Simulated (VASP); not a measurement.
Set up this calculation in VASP 6.6.1, as the native input.

- Task: single point
- Functional: PBEsol
- Potentials or basis: VASP PAW PBE potentials, release 64 (Co, O)
- Cutoff: 600 eV
- k mesh: 9 × 9 × 5
- Occupations: methfessel-paxton, width 0.05 eV
- Spin: collinear spin, ferromagnetic start
- Starting moments: [2.5, 2.5, 0.0, 0.0] μB
- Dipole correction: no
- Further INCAR settings: ALGO = Normal; EDIFF = 1e-06; NBANDS = 27

The structure of CoO lies in POSCAR:

```
CoO
1.0
    3.0420732544      0.0000000000      0.0000000000
   -1.5210366272      2.6345127185      0.0000000000
    0.0000000000      0.0000000000      5.2817639278
Co O
2 2
Direct
    0.0000000000      0.0000000000      0.0108571788
    0.3333333333      0.6666666667      0.5108487857
    0.0000000000      0.0000000000      0.3641504260
    0.3333333333      0.6666666667      0.8641446095
```

These files were run (other wordings do the same):

INCAR

```
SYSTEM = CoO
PREC = Accurate
ENCUT = 600
EDIFF = 1E-6
ISMEAR = 1
SIGMA = 0.05
LREAL = .False.
LASPH = .True.
NELM = 200
ALGO = Normal
ISIF = 2
LWAVE = .False.
LCHARG = .False.
ISPIN = 2
MAGMOM = 2.5 2.5 0 0
LORBIT = 11
LMAXMIX = 4
GGA = PS
NBANDS = 27
GGA_COMPAT = .False.
```

KPOINTS

```
Automatic mesh
0
Gamma
  9 9 5
  0 0 0
```

Potentials or basis: VASP PAW PBE potentials, release 64 (Co, O).

The run is started by

```sh
$ cat potpaw_PBE.64/Co/POTCAR potpaw_PBE.64/O/POTCAR > POTCAR
$ mpirun -np 1 vasp_std > vasp.out
```

It gave:

```yaml
Pressure: -2.8 GPa
Largest_force: 0.242 eV/Å
Net_moment: 4.34 μB per cell
Site_moments: Co +1.90; O +0.21 μB
Valence_electrons_inside_the_program's_atomic_spheres: Co 8.17; O 4.98
```

Caveat: the stress differs along the axes, from -5 to 1 GPa; the PAW data sets were made with another functional, which shifts forces and pressure a little.

Run time: 2.7 min on 1 thread of Oxide Virtual Turin-like Processor (shared host), peak memory 0.21 GiB.
